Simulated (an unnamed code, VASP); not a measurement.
Au3Br2 in VASP and in the unnamed code

```xyz
5
Lattice="4.3643 0.0000 0.0000 -2.1822 3.7796 0.0000 0.0000 0.0000 6.7902" Properties=species:S:1:pos:R:3 pbc="T T T"
Au    0.0000    0.0000    0.0000
Au    0.0000    2.5198    4.3797
Au    2.1822    1.2599    2.4105
Br    0.0000    2.5198    1.6636
Br    2.1822    1.2599    5.1266
```

Alike in both runs: task single point; functional PBE; k mesh 6 × 6 × 4; occupations gaussian, width 0.1 eV; no spin polarisation.

|  | VASP | unnamed code |
| --- | --- | --- |
| version | VASP 6.6.1 | unnamed code |
| potentials or method | VASP PAW PBE potentials, release 64 (Au, Br) | scalar-relativistic, plane waves, PAW |
| plane-wave cutoff (eV) | 520 | 420 |
| valence electrons in the cell | 47 | 71 |

The unnamed code gave:

| Quantity | Value |
| --- | --- |
| gap on the k mesh at the Fermi level (eV) | none |
| pressure (GPa) | 8.6 |
| rms of the force components (eV/Å) | 0.476 |

**Question.** Which values does VASP return?

**Answer.** gap on the k mesh at the Fermi level (eV): none; pressure (GPa): 8.5; rms of the force components (eV/Å): 0.475.

Atom by atom the forces differ by 0.001 eV/Å (rms over components). A gap of «none» marks a metal or a gap that the smearing closes. VASP's potentials hold 47 valence electrons a cell and the unnamed code's 71, so a difference there can come from the potentials and not from the codes.

Spin-orbit coupling is off throughout.

Cost of the runs:

- unnamed code: 5 s of wall time on 1 thread of an Intel Xeon Platinum 8488C (Sapphire Rapids), started by `dft run input.yaml --threads 1 --pin off --max-ram 2560MiB --backend cpu --events-out ev --progress --plain --runs-dir out`.

Each run was timed once on a shared host, so it is rough. A time includes anything else that the run computed. The unnamed code was a development build. These times show the scale of the cost.
